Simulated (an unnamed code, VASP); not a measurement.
## Two plane-wave programs on Ti3Al

Contents of INCAR:

```
SYSTEM = Ti3Al
PREC = Accurate
ENCUT = 520
EDIFF = 1E-7
ISMEAR = 0
SIGMA = 0.15
LREAL = .FALSE.
LASPH = .TRUE.
NELM = 80
ALGO = Fast
ISIF = 2
LWAVE = .FALSE.
LCHARG = .FALSE.
GGA = PS
NBANDS = 28
```

KPOINTS

```
regular mesh
0
G
  15 15 6
  0 0 0
```

Contents of POSCAR:

```
Ti3Al
1.0
    2.9488768782      0.0000000000      0.0000000000
   -1.4744384391      2.5538022892      0.0000000000
    0.0000000000      0.0000000000      8.8103594491
Ti Al
3 1
Direct
    0.6666666667      0.3333333333      0.0000000000
    0.3333333333      0.6666666667      0.7347588385
    0.3333333333      0.6666666667      0.2652411615
    0.6666666667      0.3333333333      0.5000000000
```

Input for the unnamed code:

```yaml
crystal:
  lattice:
    - [2.9488768782, 0.0, 0.0]
    - [-1.4744384391, 2.5538022892, 0.0]
    - [0.0, 0.0, 8.8103594491]
  atoms:
    - { symbol: Ti, position: [0.6666666667, 0.3333333333, 0.0] }
    - { symbol: Ti, position: [0.3333333333, 0.6666666667, 0.7347588385] }
    - { symbol: Ti, position: [0.3333333333, 0.6666666667, 0.2652411615] }
    - { symbol: Al, position: [0.6666666667, 0.3333333333, 0.5] }
basis:
  ecutwfc: 520.0
kpoints:
  mp_grid: { grid: [15, 15, 6] }
hamiltonian:
  xc: pbesol
  pseudopotentials: { kind: paw, paw: { folder: soft_1 } }
scf:
  occupations: { method: gaussian, width: 0.15 }
output:
  forces: true
  stress: true
  eigenvalues: true
```

Alike in both runs: task single point; functional PBEsol; k mesh 15 × 15 × 6; occupations gaussian, width 0.15 eV; no spin polarisation.

```csv
,VASP,unnamed code
version,VASP 6.6.1,unnamed code
potentials or method,"VASP PAW PBE potentials, release 64 (Ti_sv, Al)","scalar-relativistic, plane waves, PAW"
plane-wave cutoff (eV),520,520
valence electrons in the cell,39,39
```

VASP gave:

* gap on the k mesh at the Fermi level (eV): none
* pressure (GPa): 1.3
* traceless stress, the component that is largest in VASP (GPa): 6.90
* rms of the force components (eV/Å): 0.565

**Question.** Estimate the unnamed code's values.

**Answer.** gap on the k mesh at the Fermi level (eV): none; pressure (GPa): 1.4; traceless stress, the component that is largest in VASP (GPa): 6.88; rms of the force components (eV/Å): 0.561.

VASP's potentials were made for PBE, not for PBEsol, and the unnamed code warns of the same on its side. Atom by atom the forces differ by 0.004 eV/Å (rms over components). A gap of «none» marks a metal or a gap that the smearing closes. With one functional, cell and mesh, what is left measures potentials, basis and numerics.

Time and hardware:

|  | unnamed code | VASP |
| --- | --- | --- |
| wall time | 18 s | not given |
| run on | 2 threads | 1 core |
| processor | Arm Neoverse N1 | Intel Xeon 6975P-C (Granite Rapids) |
| launch command | `dft run input.yaml --threads 2 --pin off --max-ram 4096MiB --backend cpu --events-out ev --progress --plain --runs-dir out` | `mpirun -np 1 vasp_std > vasp.out` |

Each time is that of a single run on a host shared with other jobs, which can slow it. A time includes anything else that the run computed. The unnamed code was a development build. These times show the scale of the cost.
